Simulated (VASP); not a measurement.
Here is a VASP 6.6.1 calculation.

File POSCAR:

```
Os
1.0
    0.0000000000      2.7592098171      2.7592098171
    2.7592098171      0.0000000000      2.7592098171
    2.7592098171      2.7592098171      0.0000000000
Os
2
Direct
    0.1250000000      0.1250000000      0.1250000000
    0.8750000000      0.8750000000      0.8750000000
```

Contents of INCAR.step1:

```
SYSTEM = Os
PREC = Accurate
ENCUT = 520
ISMEAR = -1
SIGMA = 0.1
LREAL = .False.
LASPH = .True.
NELM = 60
NBANDS = 15
GGA = PE
ALGO = Normal
EDIFF = 1E-4
LWAVE = .True.
LCHARG = .False.
```

Contents of INCAR.step2:

```
SYSTEM = Os
PREC = Accurate
ENCUT = 520
EDIFF = 1E-6
ISMEAR = -1
SIGMA = 0.1
LREAL = .False.
LASPH = .True.
NELM = 60
ALGO = Normal
ISIF = 2
LWAVE = .False.
LCHARG = .False.
METAGGA = R2SCAN
LMIXTAU = .True.
NBANDS = 15
ISTART = 1
```

Contents of KPOINTS:

```
regular mesh
0
Gamma
  16 16 16
  0 0 0
```

Potentials or basis: VASP PAW PBE potentials, release 64 (Os).

Launch:

```sh
$ cat potpaw_PBE.64/Os/POTCAR > POTCAR
$ cp INCAR.step1 INCAR
$ mpirun -np 1 vasp_std > vasp.out
$ cp INCAR.step2 INCAR
$ mpirun -np 1 vasp_std > vasp.out
```

Estimate the pressure.

-1.1 GPa.

What does it give for the band gap on the k mesh?

Zero (bands 8 and 9 overlap by 1.30 eV).

Caveat: the PAW data sets were made with another functional, which shifts forces and pressure a little; spin-orbit coupling is left out, which moves the levels of the heavy elements.

Timing: the r2SCAN single point behind this (2 atoms in its input) took 5.1 min of wall time on one MPI rank of AMD EPYC 7R13 (Zen 3). The host was shared with other jobs.
